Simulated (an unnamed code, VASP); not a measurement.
Two plane-wave programs on TiZn3

INCAR

```
ALGO = Normal
EDIFF = 1E-8
ENCUT = 520
GGA = CA
ISIF = 2
ISMEAR = -1
LASPH = T
LCHARG = F
LEFG = T
LREAL = F
LWAVE = F
NBANDS = 32
NELM = 60
PREC = Accurate
SIGMA = 0.05
```

File KPOINTS:

```
k-points
0
Gamma
  9 9 9
```

POSCAR

```
TiZn3
1.0
    3.9190487312      0.0000000000      0.0000000000
    0.0000000000      3.9190487312      0.0000000000
    0.0000000000      0.0000000000      3.9190487312
Ti Zn
1 3
Direct
    0.0000000000      0.0000000000      0.0000000000
    0.0000000000      0.5000000000      0.5000000000
    0.5000000000      0.0000000000      0.5000000000
    0.5000000000      0.5000000000      0.0000000000
```

Input for the unnamed code:

```yaml
crystal:
  lattice:
    - [3.9190487312, 0.0, 0.0]
    - [0.0, 3.9190487312, 0.0]
    - [0.0, 0.0, 3.9190487312]
  atoms:
    - { symbol: Ti, position: [0.0, 0.0, 0.0] }
    - { symbol: Zn, position: [0.0, 0.5, 0.5] }
    - { symbol: Zn, position: [0.5, 0.0, 0.5] }
    - { symbol: Zn, position: [0.5, 0.5, 0.0] }
kpoints:
  mp_grid: { grid: [9, 9, 9] }
scf:
  occupations: { method: fermi_dirac, width: 0.05 }
hamiltonian:
  xc: lda
  pseudopotentials: { kind: paw }
output:
  forces: true
  stress: true
  eigenvalues: true
  efg: { contact_densities: true }
  write_density: true
  write_potential: true
  elf: true
  volumetric_format: npy
```

Change from the starting cell: volume scaled by 0.99, PAW files.

Alike in both runs: task electric field gradients; functional LDA; k mesh 9 × 9 × 9; occupations fermi-dirac, width 0.05 eV; no spin polarisation.

|  | VASP | unnamed code |
| --- | --- | --- |
| version | VASP 6.6.1 | unnamed code |
| potentials or method | VASP PAW LDA potentials, release 64 (Ti_sv, Zn) | PAW with the unnamed code's default frozen-core files, scalar-relativistic |
| plane-wave cutoff (eV) | 520 | 420 |
| valence electrons in the cell | 48 | 48 |

```tsv
	VASP	unnamed code	unnamed code less VASP
pressure (GPa)	-8.6	-9.1	-0.51
size of Vzz on the site where it differs most (V/Å²)	40.4	40.7	+0.33
```

LDA's correlation is that of Perdew and Zunger in VASP and of Perdew and Wang (1992) in the unnamed code.

Cost of the runs:

|  | unnamed code | VASP |
| --- | --- | --- |
| wall time | 3.6 s | not given |
| run on | 1 thread | 1 core |
| processor | Intel Xeon 6975P-C (Granite Rapids) | Intel Xeon 6975P-C (Granite Rapids) |
| launch command | `dft run input.yaml --threads 1 --pin off --max-ram 4096MiB --backend cpu --events-out ev --progress --plain --runs-dir out` | `mpirun -np 1 vasp_std > vasp.out` |

Each time is that of a single run on a host shared with other jobs, which can slow it. A run may also have computed things that aren't shown. The unnamed code was a development build.
